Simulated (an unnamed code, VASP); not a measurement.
N: VASP beside the unnamed code

```xyz
15
Lattice="-5.6361 5.6361 0.0000 0.0000 5.6361 -5.6361 -5.6361 0.0000 -5.6361" Properties=species:S:1:pos:R:3 pbc="T T T"
N    -5.3304    0.3057   -5.3304
N    -3.1392    5.3146   -8.1581
N    -3.0505    5.3102   -2.4268
N    -8.1581    8.1329   -5.9576
N    -2.4268    2.5856   -0.3259
N    -5.9576    3.1141   -3.1392
N    -0.3259    3.2092   -3.0505
N    -5.9663   10.9419   -5.9663
N    -5.8041    5.4680   -5.8041
N    -8.2388    5.9276   -8.8579
N    -8.1303    5.9396   -3.1601
N    -8.8579    8.6694  -10.9806
N    -3.1601    3.1419   -5.3325
N   -10.9806    8.0503   -8.2388
N    -5.3325    8.1120   -8.1303
```

Change from the starting cell: N vacancy, atoms relaxed.

Alike in both runs: functional PBE; dispersion D3(BJ); k mesh 4 × 4 × 4; occupations gaussian, width 0.05 eV; no spin polarisation.

The unnamed code relaxed the structure, and its values are those at the end. VASP's run is a single point on that final structure, the one shown.

|  | VASP | unnamed code |
| --- | --- | --- |
| version | VASP 6.6.1 | unnamed code |
| potentials or method | VASP PAW PBE potentials, release 64 (N) | scalar-relativistic, plane waves, PAW |
| plane-wave cutoff (eV) | 520 | 420 |
| valence electrons in the cell | 75 | 75 |

The unnamed code gave:

- gap on the k mesh at the Fermi level (eV): none
- pressure (GPa): -0.1
- rms of the force components (eV/Å): 0.005

Task: Which values does VASP return?

Result: gap on the k mesh at the Fermi level (eV): none; pressure (GPa): 1.7; rms of the force components (eV/Å): 0.970.

A gap of «none» marks a metal or a gap that the smearing closes. One of these differences is far larger than is usual between the two programs; its cause wasn't traced. The unnamed code's warnings: stress scf threshold loose.

Noted on VASP's run: the standard files for N, O and F lose accuracy on very short bonds.

Cost of the runs:

- unnamed code: 69 s of wall time on 4 threads of an Arm Neoverse V2, started by `dft run input.yaml --threads 4 --pin off --max-ram 9216MiB --backend cpu --events-out ev --progress --plain --runs-dir out`.

Each run was timed once on a shared host, so it is rough. The unnamed code's time covers its whole relaxation, of 10 steps. The unnamed code was a development build. These times show the scale of the cost.
